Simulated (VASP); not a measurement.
# PmS (Pm-3m) in VASP: single point with PBE

Aim: the single point of PmS with PBE.

All numbers are computed with VASP 6.6.1; they aren't measurements. Logs are shortened: lines on timing, memory, paths and dates and some standing lists are left out, and cuts for length are marked.

### Step 1. The cell of the first run

Symmetry: Pm-3m, No. 221, cubic system. The conventional cell has a = 3.379 Å, b = 3.379 Å, c = 3.379 Å, α = 90.00°, β = 90.00°, γ = 90.00°. Within 3.9 Å of Pm (site symmetry m-3m) lie 8 S at 2.93 Å and 6 Pm at 3.38 Å. S (site symmetry m-3m) has 8 Pm at 2.93 Å and 6 S at 3.38 Å within 3.9 Å.

### Step 2. Single point, PBE, collinear spin, ferromagnetic start

INCAR

```
SYSTEM = PmS
  ALGO = Normal
  EDIFF = 1E-6
  ENCUT = 600
  GGA = PE
  GGA_COMPAT = .False.
  ISIF = 2
  ISMEAR = -1
  ISPIN = 2
  LASPH = .True.
  LCHARG = .False.
  LMAXMIX = 6
  LORBIT = 11
  LREAL = .False.
  LWAVE = .False.
  MAGMOM = 5.5 0
  NBANDS = 22
  NELM = 200
  PREC = Accurate
  SIGMA = 0.05
```

KPOINTS

```
k-points
0
Gamma
  8 8 8
  0 0 0
```

POSCAR

```
PmS
1.0
    3.3794332000      0.0000000000      0.0000000000
    0.0000000000      3.3794332000      0.0000000000
    0.0000000000      0.0000000000      3.3794332000
Pm S
1 1
Direct
    0.0000000000      0.0000000000      0.0000000000
    0.5000000000      0.5000000000      0.5000000000
```

Potentials or basis: VASP PAW PBE potentials, release 64 (Pm, S).

Launch:

```console
$ cat potpaw_PBE.64/Pm/POTCAR potpaw_PBE.64/S/POTCAR > POTCAR
$ mpirun -np 1 vasp_std > vasp.out
```

OUTCAR:

```text
SYSTEM = PmS
   EDIFF = 1E-6
   ENCUT = 600
   GGA = PE
   ISIF = 2
   ISMEAR = -1
   ISPIN = 2
   LASPH = .True.
   LORBIT = 11
   LREAL = .False.
   NELM = 200
   PREC = Accurate

 ion  position               nearest neighbor table
   1  0.000  0.000  0.000-   2 2.93   2 2.93   2 2.93   2 2.93   2 2.93   2 2.93   2 2.93   2 2.93

   2  0.500  0.500  0.500-   1 2.93   1 2.93   1 2.93   1 2.93   1 2.93   1 2.93   1 2.93   1 2.93

  LATTYP: Found a simple cubic cell.
 ALAT       =     3.3794332000

  Lattice vectors:

 A1 = (   3.3794332000,   0.0000000000,   0.0000000000)
 A2 = (   0.0000000000,   3.3794332000,   0.0000000000)
 A3 = (   0.0000000000,   0.0000000000,   3.3794332000)

Analysis of symmetry for initial positions (statically):
=====================================================================
 Subroutine PRICEL returns:
 Original cell was already a primitive cell.

 Routine SETGRP: Setting up the symmetry group for a
 simple cubic supercell.

 Subroutine GETGRP returns: Found 48 space group operations
 (whereof 48 operations were pure point group operations)
 out of a pool of 48 trial point group operations.

The static configuration has the point symmetry O_h .

Analysis of symmetry for dynamics (positions and initial velocities):
=====================================================================
 Subroutine PRICEL returns:
 Original cell was already a primitive cell.

 Routine SETGRP: Setting up the symmetry group for a
 simple cubic supercell.

 Subroutine GETGRP returns: Found 48 space group operations
 (whereof 48 operations were pure point group operations)
 out of a pool of 48 trial point group operations.

The dynamic configuration has the point symmetry O_h .

Analysis of structural, dynamic, and magnetic symmetry:
=====================================================================
 Subroutine PRICEL returns:
 Original cell was already a primitive cell.

 Routine SETGRP: Setting up the symmetry group for a
 simple cubic supercell.

 Subroutine GETGRP returns: Found 48 space group operations
 (whereof 48 operations were pure point group operations)
 out of a pool of 48 trial point group operations.

The overall configuration has the point symmetry O_h .

 Subroutine INISYM returns: Found 48 space group operations
 (whereof 48 operations are pure point group operations),
 and found     1 'primitive' translations

----------------------------------------------------------------------------------------

                                     Primitive cell

  volume of cell :      38.5950

  direct lattice vectors                    reciprocal lattice vectors
     3.379433200  0.000000000  0.000000000     0.295907610  0.000000000  0.000000000
     0.000000000  3.379433200  0.000000000     0.000000000  0.295907610  0.000000000
     0.000000000  0.000000000  3.379433200     0.000000000  0.000000000  0.295907610

  length of vectors
     3.379433200  3.379433200  3.379433200     0.295907610  0.295907610  0.295907610

  position of ions in fractional coordinates (direct lattice)
     0.000000000  0.000000000  0.000000000
     0.500000000  0.500000000  0.500000000

  ion indices of the primitive-cell ions
   primitive index   ion index
                 1           1
                 2           2

----------------------------------------------------------------------------------------

 KPOINTS: k-points

Automatic generation of k-mesh.
 Grid dimensions read from file:
 generate k-points for:    8    8    8

 Generating k-lattice:

  Cartesian coordinates                     Fractional coordinates (reciprocal lattice)
     0.036988451  0.000000000  0.000000000     0.125000000  0.000000000  0.000000000
     0.000000000  0.036988451  0.000000000     0.000000000  0.125000000  0.000000000
     0.000000000  0.000000000  0.036988451     0.000000000  0.000000000  0.125000000

  Length of vectors
     0.036988451  0.036988451  0.036988451

  Shift w.r.t. Gamma in fractional coordinates (k-lattice)
     0.000000000  0.000000000  0.000000000

 Subroutine IBZKPT returns following result:
 ===========================================

 Found     35 irreducible k-points:

 Following reciprocal coordinates:
            Coordinates               Weight
  0.000000  0.000000  0.000000      1.000000
  0.125000  0.000000  0.000000      6.000000
  0.250000  0.000000  0.000000      6.000000
  0.375000  0.000000  0.000000      6.000000
  0.500000  0.000000  0.000000      3.000000
  0.125000  0.125000  0.000000     12.000000
[... 16 lines left out ...]
  0.375000  0.375000  0.125000     24.000000
  0.500000  0.375000  0.125000     24.000000
 [... further k-points ...]
   k-points           NKPTS =     35   k-points in BZ     NKDIM =     35   number of bands    NBANDS=     22
   number of dos      NEDOS =    301   number of ions     NIONS =      2
   total plane-waves  NPLWV =  21952
   dimension x,y,z NGX =    28 NGY =   28 NGZ =   28
   dimension x,y,z NGXF=    56 NGYF=   56 NGZF=   56
   ions per type =               1   1
   NGX,Y,Z   is equivalent  to a cutoff of  13.77, 13.77, 13.77 a.u.
   NGXF,Y,Z  is equivalent  to a cutoff of  27.55, 27.55, 27.55 a.u.
 SYSTEM =  PmS
   PREC   = accura    normal or accurate (medium, high low for compatibility)
   ISTART =      0    job   : 0-new  1-cont  2-samecut
   ICHARG =      2    charge: 1-file 2-atom 10-const
   ISPIN  =      2    spin polarized calculation?
   LNONCOLLINEAR =      F non collinear calculations
   LSORBIT =      F    spin-orbit coupling
   LASPH  =      T    aspherical Exc in radial PAW
   ENCUT  =  600.0 eV  44.10 Ry    6.64 a.u.   6.75  6.75  6.75*2*pi/ulx,y,z
   NELM   =    200;   NELMIN=  2; NELMDL= -5     # of ELM steps
   EDIFF  = 0.1E-05   stopping-criterion for ELM
   LREAL  =      F    real-space projection
   EDIFFG = 0.1E-04   stopping-criterion for IOM
   NSW    =      0    number of steps for IOM
   IBRION =     -1    ionic relax: 0-MD 1-quasi-New 2-CG
   NFREE  =      0    steps in history (QN), initial steepest desc. (CG)
   ISIF   =      2    stress and relaxation
   ISYM   =      2    0-nonsym 1-usesym 2-fastsym
   POTIM  = 0.5000    time-step for ionic-motion
   TEBEG  =    0.0;   TEEND  =   0.0 temperature during run
   PSTRESS=    0.0 pullay stress
   NELECT =      21.0000    total number of electrons
   NUPDOWN=      -1.0000    fix difference up-down
   EMIN   =  10.00;   EMAX   =-10.00  energy-range for DOS
   EFERMI =   0.00;   METHOD = LEGACY
   ISMEAR =    -1;   SIGMA  =   0.05  broadening in eV -4-tet -1-fermi 0-gaus
   EFERMI_NEDOS =   21; number of points for ismear=-14 and -15
   IALGO  =     38    algorithm
   IMIX   =      4    mixing-type and parameters
     AMIX     =   0.40;   BMIX     =  1.00
     AMIX_MAG =   1.60;   BMIX_MAG =  1.00
  volume/ion in A,a.u.               =      19.30       130.23
  Fermi-wavevector in a.u.,A,eV,Ry     =   1.336505  2.525629 24.303363  1.786247
  Thomas-Fermi vector in A             =   2.465127
   LORBIT       =     11    0 simple, 1 ext, 2 COOP (PROOUT), +10 PAW based schemes
   GGA     = PE    functional components
   LHFCALC =     F    Hartree Fock is set to
   AEXX    =    0.0000 exact exchange contribution
   IVDW    =     0    specifies the selected vdW correction
   LEPSILON=     F    determine dielectric tensor
   LRPA    =     F    only Hartree local field effects (RPA)
 spin polarized calculation
  energy-cutoff  :      600.00
  volume of cell :       38.60
 maximum number of plane-waves:      1328
 NGX is ok and might be reduce to    28

 number of electron      21.0000002 magnetization       4.9403662

 Free energy of the ion-electron system (eV)
  ---------------------------------------------------
  ext. energy  EPLUGINS =         0.00000000
  ---------------------------------------------------
  free energy    TOTEN  =       -15.45705847 eV

  energy without entropy =      -15.39809446  energy(sigma->0) =      -15.42757647

 E-fermi :   9.2853     XC(G=0): -11.4044

 val. band max:        9.2832043470   @ k =   0.5000   0.3750   0.3750
 cond. band min:       9.2877742067   @ k =   0.5000   0.3750   0.3750
 fundamental gap:      0.0045698596
 Fermi energy:         9.2853239012

 spin component 1

 k-point     1 :       0.0000    0.0000    0.0000
  band No.  band energies     occupation
      1     -29.4328      1.00000
      2      -9.4512      1.00000
      3      -9.4512      1.00000
      4      -9.4512      1.00000
      5      -5.0141      1.00000
      6       7.0683      1.00000
[... 14 lines left out ...]
     21      14.2537      0.00000
     22      19.4625      0.00000
[... 552 lines left out ...]
  band No.  band energies     occupation
      1     -29.2273      1.00000
      2     -10.5183      1.00000
      3     -10.2955      1.00000
      4      -9.3749      1.00000
      5      -3.8148      1.00000
      6       4.4932      1.00000
[... 14 lines left out ...]
     21      18.2412      0.00000
     22      19.7850      0.00000

 [... further k-points ...]

 spin component 2

 k-point     1 :       0.0000    0.0000    0.0000
  band No.  band energies     occupation
      1     -27.2998      1.00000
      2      -7.8417      1.00000
      3      -7.8417      1.00000
      4      -7.8417      1.00000
      5      -4.9632      1.00000
      6       7.2861      1.00000
[... 14 lines left out ...]
     21      15.0184      0.00000
     22      19.9657      0.00000
[... 552 lines left out ...]
  band No.  band energies     occupation
      1     -27.0709      1.00000
      2      -8.9996      1.00000
      3      -8.7331      1.00000
      4      -7.7333      1.00000
      5      -3.8166      1.00000
      6       4.7600      1.00000
[... 14 lines left out ...]
     21      19.2793      0.00000
     22      20.6497      0.00000

 [... further k-points ...]
[... 5 lines left out ...]
  --------------------------------------------------------------------------------------
  -------------------------------------------------------------------------------------
  Total        2.8011066      2.8011066      2.8011066     -0.0000000     -0.0000000     -0.0000000
  in kB      116.2809648    116.2809648    116.2809648     -0.0000000     -0.0000000     -0.0000000
  external PRESSURE =     116.2809648 kB  Pullay stress =       0.0000000 kB

 VOLUME and BASIS-vectors are now :
 -----------------------------------------------------------------------------
  energy-cutoff  :      600.00
  volume of cell :       38.60
      direct lattice vectors                 reciprocal lattice vectors
     3.379433200  0.000000000  0.000000000     0.295907610  0.000000000  0.000000000
     0.000000000  3.379433200  0.000000000     0.000000000  0.295907610  0.000000000
     0.000000000  0.000000000  3.379433200     0.000000000  0.000000000  0.295907610

 POSITION                                       TOTAL-FORCE (eV/Angst)
 -----------------------------------------------------------------------------------
      0.00000      0.00000      0.00000         0.000000      0.000000      0.000000
      1.68972      1.68972      1.68972         0.000000      0.000000      0.000000
 -----------------------------------------------------------------------------------
    total drift:                               -0.000000      0.000000      0.000000

  FREE ENERGIE OF THE ION-ELECTRON SYSTEM (eV)
  ---------------------------------------------------
  free  energy   TOTEN  =       -15.4570584730 eV

  energy  without entropy=      -15.3980944575  energy(sigma->0) =      -15.42757647

 total charge

# of ion       s       p       d       f       tot
--------------------------------------------------
    1        2.008   5.550   0.534   4.421  12.514
    2        1.321   2.477   0.000   0.000   3.798
--------------------------------------------------
tot          3.329   8.028   0.534   4.421  16.312

 magnetization (x)

# of ion       s       p       d       f       tot
--------------------------------------------------
    1       -0.007   0.013   0.211   4.339   4.556
    2       -0.007  -0.071   0.000   0.000  -0.078
--------------------------------------------------
tot         -0.014  -0.059   0.211   4.339   4.478
```

Run time: 1.7 min. Hardware: 1 thread of Intel Xeon 8481C, shared host; peak memory 0.22 GiB.

Results:

```
Free energy                                           : -15.4571 eV
Pressure                                              : 11.6 GPa
Net moment                                            : 4.94 μB per cell
Site moments                                          : Pm +4.56; S -0.08 μB
Valence electrons inside the program's atomic spheres : Pm 12.51; S 3.80
```

Caveat: the magnetic or orbital state may not be the lowest; the cell stands under pressure; spin-orbit coupling is left out, which moves the levels of the heavy elements; semilocal functionals describe open f shells poorly, which spoils levels, moments and volumes. With open d or f shells a metallic result of PBE can be an artefact of self-interaction; +U or a hybrid may open a gap.
